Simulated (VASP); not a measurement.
# H2 in VASP: single point with PBE

Aim: the single point of H2 with PBE.

Program: VASP 6.6.1. These are calculated values, not measurements. Logs are shortened: lines on timing, memory, paths and dates and some standing lists are left out, and cuts for length are marked.

**1. The cell of the first run**

The cell holds a molecule in a box, 2 atoms: a = 12.000 Å, b = 12.500 Å, c = 13.000 Å, α = 90.00°, β = 90.00°, γ = 90.00°.

**2. Single point, PBE**

Contents of INCAR:

```
SYSTEM = H
PREC     = Accurate       ! precision mode
ENCUT    = 400            ! plane-wave cutoff, eV
EDIFF    = 1E-6           ! SCF threshold, eV
ISMEAR   = 0              ! smearing method
SIGMA    = 0.05           ! smearing width, eV
LREAL    = .FALSE.        ! projectors in reciprocal space
LASPH    = .TRUE.         ! aspherical terms in the spheres
NELM     = 120            ! most SCF steps
ALGO     = Normal         ! electronic algorithm
ISIF     = 2              ! what is computed and relaxed
LWAVE    = .FALSE.        ! write WAVECAR
LCHARG   = .FALSE.        ! write CHGCAR
GGA      = PE             ! functional
NBANDS   = 8              ! bands
GGA_COMPAT= .FALSE.      
NELMDL   = -8
```

Contents of KPOINTS:

```
regular mesh
0
G
  1 1 1
  0 0 0
```

Contents of POSCAR:

```
H
1.0
   12.0000000000      0.0000000000      0.0000000000
    0.0000000000     12.5000000000      0.0000000000
    0.0000000000      0.0000000000     13.0000000000
H
2
Direct
    0.5000000000      0.5000000000      0.5288555500
    0.5000000000      0.5000000000      0.4711444500
```

Potentials or basis: VASP PAW PBE potentials, release 64 (H).

Run with:

```sh
> cat potpaw_PBE.64/H/POTCAR > POTCAR
> mpirun -np 1 vasp_gam > vasp.out
```

OUTCAR:

```text
SYSTEM = H
   PREC = Accurate
   ENCUT = 400
   EDIFF = 1E-6
   ISMEAR = 0
   LREAL = .FALSE.
   LASPH = .TRUE.
   NELM = 120
   ISIF = 2
   GGA = PE
   NELMDL = -8

 ion  position               nearest neighbor table
   1  0.500  0.500  0.529-   2 0.75
   2  0.500  0.500  0.471-   1 0.75

  LATTYP: Found a simple orthorhombic cell.
 ALAT       =    12.0000000000
 B/A-ratio  =     1.0416666667
 C/A-ratio  =     1.0833333333

  Lattice vectors:

 A1 = (  12.0000000000,   0.0000000000,   0.0000000000)
 A2 = (   0.0000000000,  12.5000000000,   0.0000000000)
 A3 = (   0.0000000000,   0.0000000000,  13.0000000000)

Analysis of symmetry for initial positions (statically):
=====================================================================
 Subroutine PRICEL returns:
 Original cell was already a primitive cell.

 Routine SETGRP: Setting up the symmetry group for a
 simple orthorhombic supercell.

 Subroutine GETGRP returns: Found  8 space group operations
 (whereof  8 operations were pure point group operations)
 out of a pool of  8 trial point group operations.

The static configuration has the point symmetry D_2h.

Analysis of symmetry for dynamics (positions and initial velocities):
=====================================================================
 Subroutine PRICEL returns:
 Original cell was already a primitive cell.

 Routine SETGRP: Setting up the symmetry group for a
 simple orthorhombic supercell.

 Subroutine GETGRP returns: Found  8 space group operations
 (whereof  8 operations were pure point group operations)
 out of a pool of  8 trial point group operations.

The dynamic configuration has the point symmetry D_2h.

 Subroutine INISYM returns: Found  8 space group operations
 (whereof  8 operations are pure point group operations),
 and found     1 'primitive' translations

----------------------------------------------------------------------------------------

                                     Primitive cell

  volume of cell :    1950.0000

  direct lattice vectors                    reciprocal lattice vectors
    12.000000000  0.000000000  0.000000000     0.083333333  0.000000000  0.000000000
     0.000000000 12.500000000  0.000000000     0.000000000  0.080000000  0.000000000
     0.000000000  0.000000000 13.000000000     0.000000000  0.000000000  0.076923077

  length of vectors
    12.000000000 12.500000000 13.000000000     0.083333333  0.080000000  0.076923077

  position of ions in fractional coordinates (direct lattice)
     0.500000000  0.500000000  0.528855550
     0.500000000  0.500000000  0.471144450

  ion indices of the primitive-cell ions
   primitive index   ion index
                 1           1
                 2           2

----------------------------------------------------------------------------------------

 KPOINTS: regular mesh

Automatic generation of k-mesh.
 Grid dimensions read from file:
 generate k-points for:    1    1    1

 Generating k-lattice:

  Cartesian coordinates                     Fractional coordinates (reciprocal lattice)
     0.083333333  0.000000000  0.000000000     1.000000000  0.000000000  0.000000000
     0.000000000  0.080000000  0.000000000     0.000000000  1.000000000  0.000000000
     0.000000000  0.000000000  0.076923077     0.000000000  0.000000000  1.000000000

  Length of vectors
     0.083333333  0.080000000  0.076923077

  Shift w.r.t. Gamma in fractional coordinates (k-lattice)
     0.000000000  0.000000000  0.000000000

 Subroutine IBZKPT returns following result:
 ===========================================

 Found      1 irreducible k-points:

 Following reciprocal coordinates:
            Coordinates               Weight
  0.000000  0.000000  0.000000      1.000000
   k-points           NKPTS =      1   k-points in BZ     NKDIM =      1   number of bands    NBANDS=      8
   number of dos      NEDOS =    301   number of ions     NIONS =      2
   total plane-waves  NPLWV = 604800
   dimension x,y,z NGX =    80 NGY =   84 NGZ =   90
   dimension x,y,z NGXF=   160 NGYF=  168 NGZF=  180
   ions per type =               2
   NGX,Y,Z   is equivalent  to a cutoff of  11.08, 11.17, 11.51 a.u.
   NGXF,Y,Z  is equivalent  to a cutoff of  22.17, 22.34, 23.02 a.u.
 SYSTEM =  H
   PREC   = accura    normal or accurate (medium, high low for compatibility)
   ISTART =      0    job   : 0-new  1-cont  2-samecut
   ICHARG =      2    charge: 1-file 2-atom 10-const
   ISPIN  =      1    spin polarized calculation?
   LNONCOLLINEAR =      F non collinear calculations
   LSORBIT =      F    spin-orbit coupling
   LASPH  =      T    aspherical Exc in radial PAW
   ENCUT  =  400.0 eV  29.40 Ry    5.42 a.u.  19.57 20.38 21.20*2*pi/ulx,y,z
   NELM   =    120;   NELMIN=  2; NELMDL= -8     # of ELM steps
   EDIFF  = 0.1E-05   stopping-criterion for ELM
   LREAL  =      F    real-space projection
   EDIFFG = 0.1E-04   stopping-criterion for IOM
   NSW    =      0    number of steps for IOM
   IBRION =     -1    ionic relax: 0-MD 1-quasi-New 2-CG
   NFREE  =      0    steps in history (QN), initial steepest desc. (CG)
   ISIF   =      2    stress and relaxation
   ISYM   =      2    0-nonsym 1-usesym 2-fastsym
   POTIM  = 0.5000    time-step for ionic-motion
   TEBEG  =    0.0;   TEEND  =   0.0 temperature during run
   PSTRESS=    0.0 pullay stress
   NELECT =       2.0000    total number of electrons
   NUPDOWN=      -1.0000    fix difference up-down
   EMIN   =  10.00;   EMAX   =-10.00  energy-range for DOS
   EFERMI =   0.00;   METHOD = LEGACY
   ISMEAR =     0;   SIGMA  =   0.05  broadening in eV -4-tet -1-fermi 0-gaus
   EFERMI_NEDOS =   21; number of points for ismear=-14 and -15
   IALGO  =     38    algorithm
   IMIX   =      4    mixing-type and parameters
     AMIX     =   0.40;   BMIX     =  1.00
     AMIX_MAG =   1.60;   BMIX_MAG =  1.00
  volume/ion in A,a.u.               =     975.00      6579.62
  Fermi-wavevector in a.u.,A,eV,Ry     =   0.165097  0.311989  0.370856  0.027257
  Thomas-Fermi vector in A             =   0.866411
   LORBIT       =      0    0 simple, 1 ext, 2 COOP (PROOUT), +10 PAW based schemes
   GGA     = PE    functional components
   LHFCALC =     F    Hartree Fock is set to
   AEXX    =    0.0000 exact exchange contribution
   IVDW    =     0    specifies the selected vdW correction
   LEPSILON=     F    determine dielectric tensor
   LRPA    =     F    only Hartree local field effects (RPA)
 non-spin polarized calculation
 Gauss-broadening in eV      SIGMA  =   0.05
  energy-cutoff  :      400.00
  volume of cell :     1950.00
 maximum number of plane-waves:     17695
 NGX is ok and might be reduce to    80

 number of electron       1.9999999 magnetization

 Free energy of the ion-electron system (eV)
  ---------------------------------------------------
  ext. energy  EPLUGINS =         0.00000000
  ---------------------------------------------------
  free energy    TOTEN  =        -6.76024134 eV

  energy without entropy =       -6.76024134  energy(sigma->0) =       -6.76024134

 E-fermi : -10.0511     XC(G=0):  -0.2062

 val. band max:      -10.3150654884   @ k =   0.0000   0.0000   0.0000
 cond. band min:      -0.1072512116   @ k =   0.0000   0.0000   0.0000
 fundamental gap:     10.2078142768
 Fermi energy:       -10.0510788677

 k-point     1 :       0.0000    0.0000    0.0000
  band No.  band energies     occupation
      1     -10.3151      2.00000
      2      -0.1073      0.00000
      3       0.2471      0.00000
      4       0.6787      0.00000
      5       0.7342      0.00000
      6       0.7700      0.00000
      7       0.8863      0.00000
      8       0.9709      0.00000

------------------------ aborting loop because EDIFF is reached ----------------------------------------

  FORCE on cell =-STRESS in cart. coord.  units (eV):
  Direction    XX          YY          ZZ          XY          YZ          ZX
  --------------------------------------------------------------------------------------
  -------------------------------------------------------------------------------------
  Total       -0.1205116     -0.1199652     -0.1463042      0.0000000      0.0000000      0.0000000
  in kB       -0.0990158     -0.0985669     -0.1202079      0.0000000      0.0000000      0.0000000
  external PRESSURE =      -0.1059302 kB  Pullay stress =       0.0000000 kB

 VOLUME and BASIS-vectors are now :
 -----------------------------------------------------------------------------
  energy-cutoff  :      400.00
  volume of cell :     1950.00
      direct lattice vectors                 reciprocal lattice vectors
    12.000000000  0.000000000  0.000000000     0.083333333  0.000000000  0.000000000
     0.000000000 12.500000000  0.000000000     0.000000000  0.080000000  0.000000000
     0.000000000  0.000000000 13.000000000     0.000000000  0.000000000  0.076923077

 POSITION                                       TOTAL-FORCE (eV/Angst)
 -----------------------------------------------------------------------------------
      6.00000      6.25000      6.87512         0.000000      0.000000      0.012461
      6.00000      6.25000      6.12488         0.000000      0.000000     -0.012461
 -----------------------------------------------------------------------------------
    total drift:                                0.000000      0.000000      0.000000

  FREE ENERGIE OF THE ION-ELECTRON SYSTEM (eV)
  ---------------------------------------------------
  free  energy   TOTEN  =        -6.7602413412 eV

  energy  without entropy=       -6.7602413412  energy(sigma->0) =       -6.76024134
```

It took 80 s on 1 thread of Intel Xeon 8481C, shared host; peak memory 0.89 GiB.

What came out:

| Item | Value |
| --- | --- |
| Free energy | -6.7602 eV |
| Largest force | 0.012 eV/Å |
| Gap between the frontier levels | 10.21 eV |

Forces in eV/Å, atoms in the order of the input:
```
H    0.000  0.000  0.012
H    0.000  0.000 -0.012
```
